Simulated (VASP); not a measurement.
# InAs (F-43m) in VASP: electric field gradients with r2SCAN

Aim: the electric field gradients of InAs with r2SCAN.

Program: VASP 6.6.1. These are calculated values, not measurements. Logs are shortened: lines on timing, memory, paths and dates and some standing lists are left out, and cuts for length are marked.

### Step 1. The cell of the first run

The structure is cubic, space group F-43m (No. 216). The conventional cell has a = 6.128 Å, b = 6.128 Å, c = 6.128 Å, α = 90.00°, β = 90.00°, γ = 90.00°. Within 3.5 Å of In (site symmetry -43m) lie 4 As at 2.65 Å. As (site symmetry -43m) has 4 In at 2.65 Å within 3.5 Å.

### Step 2. Electric field gradients, r2SCAN (28.76 Å³/atom)

Contents of POSCAR:

```
InAs
1.0
    0.0000000000      3.0637940372      3.0637940372
    3.0637940372      0.0000000000      3.0637940372
    3.0637940372      3.0637940372      0.0000000000
In As
1 1
Direct
    0.0000000000      0.0000000000      0.0000000000
    0.7500000000      0.7500000000      0.7500000000
```

Contents of INCAR.step1:

```
SYSTEM = InAs
PREC = Accurate ; ENCUT = 440
ISMEAR = -1 ; SIGMA = 0.08
LREAL = .FALSE. ; LASPH = .TRUE.
NELM = 120 ; NBANDS = 16
GGA = PE ; ALGO = Normal
EDIFF = 1E-5 ; LWAVE = .TRUE.
LCHARG = .FALSE. ; GGA_COMPAT = .FALSE.
```

Contents of INCAR.step2:

```
SYSTEM = InAs
PREC = Accurate ; ENCUT = 440
EDIFF = 1E-8 ; ISMEAR = -1
SIGMA = 0.08 ; LREAL = .FALSE.
LASPH = .TRUE. ; NELM = 120
ALGO = Normal ; ISIF = 2
LWAVE = .FALSE. ; LCHARG = .FALSE.
METAGGA = R2SCAN ; LMIXTAU = .TRUE.
LEFG = .TRUE. ; NBANDS = 16
ISTART = 1 ; GGA_COMPAT = .FALSE.
```

Contents of KPOINTS:

```
Automatic mesh
0
G
  10 10 10
  0 0 0
```

Potentials or basis: VASP PAW PBE potentials, release 64 (In_d, As).

Launch:

```sh
> cat potpaw_PBE.64/In_d/POTCAR potpaw_PBE.64/As/POTCAR > POTCAR
> cp INCAR.step1 INCAR
> mpirun -np 1 vasp_std > vasp.out
> cp INCAR.step2 INCAR
> mpirun -np 1 vasp_std > vasp.out
```

OUTCAR:

```text
SYSTEM = InAs
   PREC = Accurate
   ENCUT = 440
   EDIFF = 1E-8
   ISMEAR = -1
   LREAL = .FALSE.
   LASPH = .TRUE.
   NELM = 120
   ISIF = 2
   METAGGA = R2SCAN
   ISTART = 1

 ion  position               nearest neighbor table
   1  0.000  0.000  0.000-   2 2.65   2 2.65   2 2.65   2 2.65
   2  0.750  0.750  0.750-   1 2.65   1 2.65   1 2.65   1 2.65

  LATTYP: Found a face centered cubic cell.
 ALAT       =     6.1275880744

  Lattice vectors:

 A1 = (   0.0000000000,   3.0637940372,   3.0637940372)
 A2 = (   3.0637940372,   0.0000000000,   3.0637940372)
 A3 = (   3.0637940372,   3.0637940372,   0.0000000000)

Analysis of symmetry for initial positions (statically):
=====================================================================
 Subroutine PRICEL returns:
 Original cell was already a primitive cell.

 Routine SETGRP: Setting up the symmetry group for a
 face centered cubic supercell.

 Subroutine GETGRP returns: Found 24 space group operations
 (whereof 24 operations were pure point group operations)
 out of a pool of 48 trial point group operations.

The static configuration has the point symmetry T_d .

Analysis of symmetry for dynamics (positions and initial velocities):
=====================================================================
 Subroutine PRICEL returns:
 Original cell was already a primitive cell.

 Routine SETGRP: Setting up the symmetry group for a
 face centered cubic supercell.

 Subroutine GETGRP returns: Found 24 space group operations
 (whereof 24 operations were pure point group operations)
 out of a pool of 48 trial point group operations.

The dynamic configuration has the point symmetry T_d .

 Subroutine INISYM returns: Found 24 space group operations
 (whereof 24 operations are pure point group operations),
 and found     1 'primitive' translations

----------------------------------------------------------------------------------------

                                     Primitive cell

  volume of cell :      57.5187

  direct lattice vectors                    reciprocal lattice vectors
     0.000000000  3.063794037  3.063794037    -0.163196349  0.163196349  0.163196349
     3.063794037  0.000000000  3.063794037     0.163196349 -0.163196349  0.163196349
     3.063794037  3.063794037  0.000000000     0.163196349  0.163196349 -0.163196349

  length of vectors
     4.332859080  4.332859080  4.332859080     0.282664368  0.282664368  0.282664368

  position of ions in fractional coordinates (direct lattice)
     0.000000000  0.000000000  0.000000000
     0.750000000  0.750000000  0.750000000

  ion indices of the primitive-cell ions
   primitive index   ion index
                 1           1
                 2           2

----------------------------------------------------------------------------------------

 KPOINTS: Automatic mesh

Automatic generation of k-mesh.
 Grid dimensions read from file:
 generate k-points for:   10   10   10

 Generating k-lattice:

  Cartesian coordinates                     Fractional coordinates (reciprocal lattice)
    -0.016319635  0.016319635  0.016319635     0.100000000  0.000000000  0.000000000
     0.016319635 -0.016319635  0.016319635     0.000000000  0.100000000  0.000000000
     0.016319635  0.016319635 -0.016319635     0.000000000  0.000000000  0.100000000

  Length of vectors
     0.028266437  0.028266437  0.028266437

  Shift w.r.t. Gamma in fractional coordinates (k-lattice)
     0.000000000  0.000000000  0.000000000

 Subroutine IBZKPT returns following result:
 ===========================================

 Found     47 irreducible k-points:

 Following reciprocal coordinates:
            Coordinates               Weight
  0.000000  0.000000  0.000000      1.000000
  0.100000  0.000000  0.000000      8.000000
  0.200000  0.000000  0.000000      8.000000
  0.300000  0.000000  0.000000      8.000000
  0.400000  0.000000  0.000000      8.000000
  0.500000  0.000000  0.000000      4.000000
[... 16 lines left out ...]
  0.300000  0.300000  0.000000      6.000000
  0.400000  0.300000  0.000000     24.000000
 [... further k-points ...]
   k-points           NKPTS =     47   k-points in BZ     NKDIM =     47   number of bands    NBANDS=     16
   number of dos      NEDOS =    301   number of ions     NIONS =      2
   total plane-waves  NPLWV =  27000
   dimension x,y,z NGX =    30 NGY =   30 NGZ =   30
   dimension x,y,z NGXF=    60 NGYF=   60 NGZF=   60
   ions per type =               1   1
   NGX,Y,Z   is equivalent  to a cutoff of  11.51, 11.51, 11.51 a.u.
   NGXF,Y,Z  is equivalent  to a cutoff of  23.02, 23.02, 23.02 a.u.
 SYSTEM =  InAs
   PREC   = accura    normal or accurate (medium, high low for compatibility)
   ISTART =      1    job   : 0-new  1-cont  2-samecut
   ICHARG =      0    charge: 1-file 2-atom 10-const
   ISPIN  =      1    spin polarized calculation?
   LNONCOLLINEAR =      F non collinear calculations
   LSORBIT =      F    spin-orbit coupling
   LASPH  =      T    aspherical Exc in radial PAW
   ENCUT  =  440.0 eV  32.34 Ry    5.69 a.u.   7.41  7.41  7.41*2*pi/ulx,y,z
   NELM   =    120;   NELMIN=  2; NELMDL=  0     # of ELM steps
   EDIFF  = 0.1E-07   stopping-criterion for ELM
   LREAL  =      F    real-space projection
   EDIFFG = 0.1E-06   stopping-criterion for IOM
   NSW    =      0    number of steps for IOM
   IBRION =     -1    ionic relax: 0-MD 1-quasi-New 2-CG
   NFREE  =      0    steps in history (QN), initial steepest desc. (CG)
   ISIF   =      2    stress and relaxation
   ISYM   =      2    0-nonsym 1-usesym 2-fastsym
   POTIM  = 0.5000    time-step for ionic-motion
   TEBEG  =    0.0;   TEEND  =   0.0 temperature during run
   PSTRESS=    0.0 pullay stress
   NELECT =      18.0000    total number of electrons
   NUPDOWN=      -1.0000    fix difference up-down
   EMIN   =  10.00;   EMAX   =-10.00  energy-range for DOS
   EFERMI =   0.00;   METHOD = LEGACY
   ISMEAR =    -1;   SIGMA  =   0.08  broadening in eV -4-tet -1-fermi 0-gaus
   EFERMI_NEDOS =   21; number of points for ismear=-14 and -15
   IALGO  =     38    algorithm
   IMIX   =      4    mixing-type and parameters
     AMIX     =   0.40;   BMIX     =  1.00
     AMIX_MAG =   1.60;   BMIX_MAG =  1.00
  volume/ion in A,a.u.               =      28.76       194.08
  Fermi-wavevector in a.u.,A,eV,Ry     =   1.111466  2.100366 16.808042  1.235356
  Thomas-Fermi vector in A             =   2.248029
   LORBIT       =      0    0 simple, 1 ext, 2 COOP (PROOUT), +10 PAW based schemes
   METAGGA = R2SCAN    functional components
   LHFCALC =     F    Hartree Fock is set to
   AEXX    =    0.0000 exact exchange contribution
   IVDW    =     0    specifies the selected vdW correction
   LEPSILON=     F    determine dielectric tensor
   LRPA    =     F    only Hartree local field effects (RPA)
 non-spin polarized calculation
  energy-cutoff  :      440.00
  volume of cell :       57.52
 maximum number of plane-waves:      1243
 NGX is ok and might be reduce to    30

 number of electron      18.0000013 magnetization

 Free energy of the ion-electron system (eV)
  ---------------------------------------------------
  ext. energy  EPLUGINS =         0.00000000
  ---------------------------------------------------
  free energy    TOTEN  =       -38.06020951 eV

  energy without entropy =      -38.05950620  energy(sigma->0) =      -38.05985785

 E-fermi :   4.0599     XC(G=0):  -9.4756

 val. band max:        3.9074175528   @ k =   0.0000   0.0000   0.0000
 cond. band min:       4.9950056421   @ k =   0.1000   0.0000   0.0000
 fundamental gap:      1.0875880894
 Fermi energy:         4.0599316206

 k-point     1 :       0.0000    0.0000    0.0000
  band No.  band energies     occupation
      1     -10.8990      2.00000
      2     -10.8990      2.00000
      3     -10.8990      2.00000
      4     -10.7683      2.00000
      5     -10.7683      2.00000
      6      -8.1665      2.00000
[... 8 lines left out ...]
     15      13.9517      0.00000
     16      13.9517      0.00000

 k-point     2 :       0.1000    0.0000    0.0000
  band No.  band energies     occupation
      1     -10.9112      2.00000
      2     -10.8954      2.00000
      3     -10.8954      2.00000
      4     -10.7684      2.00000
      5     -10.7684      2.00000
      6      -8.0642      2.00000
[... 8 lines left out ...]
     15      13.2842      0.00000
     16      13.2842      0.00000

 k-point     3 :       0.2000    0.0000    0.0000
  band No.  band energies     occupation
      1     -10.9419      2.00000
      2     -10.8864      2.00000
      3     -10.8864      2.00000
      4     -10.7679      2.00000
      5     -10.7679      2.00000
      6      -7.7749      2.00000
[... 8 lines left out ...]
     15      12.8287      0.00000
     16      12.8871      0.00000

 k-point     4 :       0.3000    0.0000    0.0000
  band No.  band energies     occupation
      1     -10.9774      2.00000
      2     -10.8767      2.00000
      3     -10.8767      2.00000
      4     -10.7660      2.00000
      5     -10.7660      2.00000
      6      -7.3564      2.00000
[... 8 lines left out ...]
     15      13.1238      0.00000
     16      13.1238      0.00000
[... 324 lines left out ...]
 k-point    22 :      -0.2000    0.2000    0.0000
  band No.  band energies     occupation
      1     -10.9894      2.00000
      2     -10.8718      2.00000
      3     -10.8679      2.00000
      4     -10.7717      2.00000
      5     -10.7639      2.00000
      6      -7.2136      2.00000
[... 8 lines left out ...]
     15      14.1475      0.00000
     16      14.9260      0.00000

 k-point    23 :       0.3000    0.3000    0.0000
  band No.  band energies     occupation
      1     -11.0197      2.00000
      2     -10.8496      2.00000
      3     -10.8496      2.00000
      4     -10.7892      2.00000
      5     -10.7542      2.00000
      6      -7.0836      2.00000
[... 8 lines left out ...]
     15      14.9258      0.00000
     16      16.1689      0.00000

 k-point    24 :       0.4000    0.3000    0.0000
  band No.  band energies     occupation
      1     -11.0393      2.00000
      2     -10.8423      2.00000
      3     -10.8403      2.00000
      4     -10.7918      2.00000
      5     -10.7522      2.00000
      6      -6.7471      2.00000
[... 8 lines left out ...]
     15      15.4180      0.00000
     16      16.3510      0.00000

 [... further k-points ...]

------------------------ aborting loop because EDIFF is reached ----------------------------------------

  FORCE on cell =-STRESS in cart. coord.  units (eV):
  Direction    XX          YY          ZZ          XY          YZ          ZX
  --------------------------------------------------------------------------------------
  -------------------------------------------------------------------------------------
  Total       -0.1700225     -0.1700225     -0.1700225      0.0000000      0.0000000      0.0000000
  in kB       -4.7359623     -4.7359623     -4.7359623      0.0000000      0.0000000      0.0000000
  external PRESSURE =      -4.7359623 kB  Pullay stress =       0.0000000 kB

 VOLUME and BASIS-vectors are now :
 -----------------------------------------------------------------------------
  energy-cutoff  :      440.00
  volume of cell :       57.52
      direct lattice vectors                 reciprocal lattice vectors
     0.000000000  3.063794037  3.063794037    -0.163196349  0.163196349  0.163196349
     3.063794037  0.000000000  3.063794037     0.163196349 -0.163196349  0.163196349
     3.063794037  3.063794037  0.000000000     0.163196349  0.163196349 -0.163196349

 POSITION                                       TOTAL-FORCE (eV/Angst)
 -----------------------------------------------------------------------------------
      0.00000      0.00000      0.00000        -0.000000      0.000000      0.000000
      4.59569      4.59569      4.59569         0.000000     -0.000000     -0.000000
 -----------------------------------------------------------------------------------
    total drift:                               -0.000000     -0.000000      0.000000

  FREE ENERGIE OF THE ION-ELECTRON SYSTEM (eV)
  ---------------------------------------------------
  free  energy   TOTEN  =       -38.0602095122 eV

  energy  without entropy=      -38.0595061960  energy(sigma->0) =      -38.05985785

 Electric field gradients (V/A^2)
---------------------------------------------------------------------
 ion       V_xx      V_yy      V_zz      V_xy      V_xz      V_yz
---------------------------------------------------------------------
   1       0.000     0.000     0.000     0.002     0.002     0.002
   2       0.000     0.000     0.000    -0.000    -0.000    -0.000
---------------------------------------------------------------------

 Electric field gradients after diagonalization (V/A^2)
 (convention: |V_zz| > |V_xx| > |V_yy|)
----------------------------------------------------------------------
 ion       V_xx      V_yy      V_zz     asymmetry (V_yy - V_xx)/ V_zz
----------------------------------------------------------------------
   1      -0.002    -0.002     0.004       0.000
   2       0.000     0.000    -0.001       0.000
----------------------------------------------------------------------

           NMR quadrupolar parameters

 Cq : quadrupolar parameter    Cq=e*Q*V_zz/h
 eta: asymmetry parameters     (V_yy - V_xx)/ V_zz
 Q  : nuclear electric quadrupole moment in mb (millibarn)
----------------------------------------------------------------------
 ion       Cq(MHz)       eta       Q (mb)
----------------------------------------------------------------------
   1       0.000       0.000       1.000
   2      -0.000       0.000       1.000
----------------------------------------------------------------------
```

Wall time 2.3 min (1 thread of Intel Xeon Platinum 8488C (Sapphire Rapids), shared host); peak memory 0.19 GiB.

Results:

- Free energy: -38.0602 eV
- Pressure: -0.5 GPa
- Band gap on the k mesh: 0.03 eV
- Largest electric field gradient by atom: under 0.05 V/Å² on every atom

Caveat: the smearing spreads over this small gap; semilocal functionals underestimate gaps, and a narrow one can read as zero; the PAW data sets were made with another functional, which shifts forces and pressure a little; spin-orbit coupling is left out, which moves the levels of the heavy elements.

The gap in the log of VASP goes by the Fermi energy; the results here count the filled bands.